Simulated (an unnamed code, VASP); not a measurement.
**BeZn3Te4 in VASP and in the unnamed code**

Contents of INCAR:

```
PREC = Accurate
ENCUT = 600
EDIFF = 1E-7
ISMEAR = 0
SIGMA = 0.02
LREAL = False
LASPH = True
NELM = 80
ALGO = Normal
ISIF = 3
LWAVE = False
LCHARG = False
GGA = PE
IBRION = 2
NSW = 100
EDIFFG = -0.01
```

File KPOINTS:

```
Automatic mesh
0
Gamma
  6 6 6
```

Contents of POSCAR:

```
BeZn3Te4
1.0
    6.0482719730      0.0000000000      0.0000000000
    0.0000000000      6.0482719730      0.0000000000
    0.0000000000      0.0000000000      6.0482719730
Be Zn Te
1 3 4
Direct
    0.5000000000      0.5000000000      0.5000000000
    0.0000000000      0.0000000000      0.5000000000
    0.0000000000      0.5000000000      0.0000000000
    0.5000000000      0.0000000000      0.0000000000
    0.2623036529      0.2623036529      0.2623036529
    0.2623036529      0.7376963471      0.7376963471
    0.7376963471      0.2623036529      0.7376963471
    0.7376963471      0.7376963471      0.2623036529
```

Input for the unnamed code:

```yaml
crystal:
  lattice:
    - [6.048271973, 0.0, 0.0]
    - [0.0, 6.048271973, 0.0]
    - [0.0, 0.0, 6.048271973]
  atoms:
    - { symbol: Be, position: [0.5, 0.5, 0.5] }
    - { symbol: Zn, position: [0.0, 0.0, 0.5] }
    - { symbol: Zn, position: [0.0, 0.5, 0.0] }
    - { symbol: Zn, position: [0.5, 0.0, 0.0] }
    - { symbol: Te, position: [0.2623036529, 0.2623036529, 0.2623036529] }
    - { symbol: Te, position: [0.2623036529, 0.7376963471, 0.7376963471] }
    - { symbol: Te, position: [0.7376963471, 0.2623036529, 0.7376963471] }
    - { symbol: Te, position: [0.7376963471, 0.7376963471, 0.2623036529] }
basis:
  ecutwfc: 420
kpoints:
  mp_grid: { grid: [6, 6, 6] }
hamiltonian:
  xc: pbe
scf:
  occupations: { method: gaussian, width: 0.02 }
output:
  forces: true
  stress: true
  eigenvalues: true
relax:
  adjacent_minimum: "off"
  f_tol: 0.01
  max_steps: 80
  cell: { stress_tol: 0.05 }
```

Alike in both runs: task relaxation of cell and atoms; functional PBE; k mesh 6 × 6 × 6; occupations gaussian, width 0.02 eV; no spin polarisation.

```csv
,VASP,unnamed code
version,VASP 6.6.1,unnamed code
potentials or method,"VASP PAW PBE potentials, release 64 (Be, Zn, Te), cutoff 600 eV","scalar-relativistic, plane waves, PAW"
valence electrons in the cell,62,102
```

```tsv
	VASP	unnamed code	unnamed code less VASP
gap on the k mesh at the Fermi level, each at its own relaxed structure (eV)	1.60	1.62	+0.015
relaxed volume (Å³/atom)	27.74	27.66	-0.079
relaxed length of the cell vector where the two differ most (Å)	6.054	6.048	-0.0058
```

VASP's potentials hold 62 valence electrons a cell and the unnamed code's 102, so a difference there can come from the potentials and not from the codes.

Spin-orbit coupling is off throughout.

Cost of the runs:

|  | VASP | unnamed code |
| --- | --- | --- |
| wall time | not given | 108 s |
| run on | 1 core | 1 thread |
| processor | AMD EPYC 9R45 (Zen 5) | Intel Xeon at 2.5 GHz (Skylake/Cascade Lake) |
| launch command | `mpirun -np 1 vasp_std > vasp.out` | `dft run input.yaml --threads 1 --pin off --max-ram 2560MiB --backend cpu --events-out ev --progress --plain --runs-dir out` |

Each time is that of a single run on a shared host, so it is rough. The unnamed code's time covers its whole relaxation, of 2 steps. The unnamed code was a development build.
